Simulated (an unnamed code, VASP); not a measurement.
## Ga2PN: VASP beside the unnamed code

```
Ga P N
1.0
     1.75505    1.01328    5.82856
    -1.75505    1.01328    5.82856
     0.00000   -2.02656    5.82856
Ga P N
2 1 1
Direct
  0.01080 0.01080 0.01080
  0.48709 0.48709 0.48709
  0.87666 0.87666 0.87666
  0.37545 0.37545 0.37545
```

Alike in both runs: functional PBEsol; k mesh 12 × 12 × 12; occupations gaussian, width 0.1 eV; no spin polarisation.

The unnamed code relaxed the structure, and its values are those at the end. VASP's run is a single point on that final structure, the one shown.

|  | VASP | unnamed code |
| --- | --- | --- |
| version | VASP 6.6.1 | unnamed code |
| potentials or method | VASP PAW PBE potentials, release 64 (Ga_d, P, N) | scalar-relativistic, plane waves, PAW |
| plane-wave cutoff (eV) | 600 | 420 |
| valence electrons in the cell | 36 | 36 |

```tsv
	VASP	unnamed code	unnamed code less VASP
gap on the k mesh at the Fermi level (eV)	none	none	-
pressure (GPa)	-0.2	0.0	+0.21
rms of the force components (eV/Å)	0.011	0.002	-0.0090
```

VASP's potentials were made for PBE, not for PBEsol. A gap of «none» marks a metal or a gap that the smearing closes. The functional is the same, so the differences come from potentials, cutoffs and numerics.

Time and hardware:

- unnamed code: 65 s of wall time on 4 threads of an Intel Xeon at 2.5 GHz (Skylake/Cascade Lake), started by `dft run input.yaml --threads 4 --pin off --max-ram 12288MiB --backend cpu --events-out ev --progress --plain --runs-dir out`.

Each run was timed once on a host shared with other jobs, which can slow it. The unnamed code's time covers its whole relaxation, of 4 steps. The unnamed code was a development build. These times show the scale of the cost.
